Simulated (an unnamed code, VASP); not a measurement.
**NiO2 in VASP and in the unnamed code**

The input POSCAR:

```
NiO2
1.0
    2.8544815884      0.0000000000      0.0000000000
   -1.4272407942      2.4720535702      0.0000000000
    0.0000000000      0.0000000000      4.3578917773
Ni O
1 2
Direct
    0.0000000000      0.0000000000      0.5000000000
    0.6666666667      0.3333333333      0.7038965371
    0.3333333333      0.6666666667      0.2961034629
```

File INCAR.step1:

```
SYSTEM = NiO2
ALGO = Normal
EDIFF = 1E-5
ENCUT = 770
GGA = PE
GGA_COMPAT = .FALSE.
ISMEAR = 0
LASPH = .TRUE.
LCHARG = .FALSE.
LREAL = .FALSE.
LWAVE = .TRUE.
NBANDS = 22
NELM = 120
PREC = Accurate
SIGMA = 0.05
```

File INCAR.step2:

```
SYSTEM = NiO2
ALGO = Normal
EDIFF = 1E-6
ENCUT = 770
GGA_COMPAT = .FALSE.
ISIF = 2
ISMEAR = 0
ISTART = 1
LASPH = .TRUE.
LCHARG = .TRUE.
LELF = .TRUE.
LMIXTAU = .TRUE.
LREAL = .FALSE.
LVHAR = .TRUE.
LWAVE = .FALSE.
METAGGA = R2SCAN
NBANDS = 22
NELM = 120
PREC = Accurate
SIGMA = 0.05
```

Contents of KPOINTS:

```
k-points
0
G
  12 12 8
  0 0 0
```

Input for the unnamed code:

```yaml
crystal:
  lattice:
    - [2.8544815884, 0.0, 0.0]
    - [-1.4272407942, 2.4720535702, 0.0]
    - [0.0, 0.0, 4.3578917773]
  atoms:
    - { symbol: Ni, position: [0.0, 0.0, 0.5] }
    - { symbol: O, position: [0.6666666667, 0.3333333333, 0.7038965371] }
    - { symbol: O, position: [0.3333333333, 0.6666666667, 0.2961034629] }
basis:
  ecutwfc: 500
kpoints:
  mp_grid: { grid: [12, 12, 8] }
hamiltonian:
  xc: r2scan
scf:
  occupations: { method: gaussian, width: 0.05 }
output:
  forces: true
  stress: true
  eigenvalues: true
```

Alike in both runs: task single point; functional r2SCAN; k mesh 12 × 12 × 8; occupations gaussian, width 0.05 eV; no spin polarisation.

|  | VASP | unnamed code |
| --- | --- | --- |
| version | VASP 6.6.1 | unnamed code |
| potentials or method | VASP PAW PBE potentials, release 64 (Ni_sv_GW, O) | scalar-relativistic, plane waves, PAW |
| plane-wave cutoff (eV) | 770 | 500 |
| valence electrons in the cell | 30 | 30 |

|  | VASP | unnamed code | unnamed code less VASP |
| --- | --- | --- | --- |
| gap on the k mesh at the Fermi level (eV) | 1.22 | 1.24 | +0.023 |
| least direct gap on the mesh (eV) | 1.42 | 1.43 | +0.015 |
| pressure (GPa) | -4.5 | -5.1 | -0.59 |
| traceless stress, the component that is largest in VASP (GPa) | 8.11 | 8.75 | +0.636 |
| rms of the force components (eV/Å) | 0.183 | 0.164 | -0.0190 |

VASP's potentials were made for PBE, not for r2SCAN. Atom by atom the forces differ by 0.019 eV/Å (rms over components).

Time and hardware:

- unnamed code: 26 s of wall time on 1 thread of an AMD EPYC (Zen 3), started by `dft run input.yaml --threads 1 --pin off --max-ram 2560MiB --backend cpu --events-out ev --progress --plain --runs-dir out`.

Each time is that of a single run on a shared host, so it is rough. A time includes anything else that the run computed. The unnamed code was a development build.
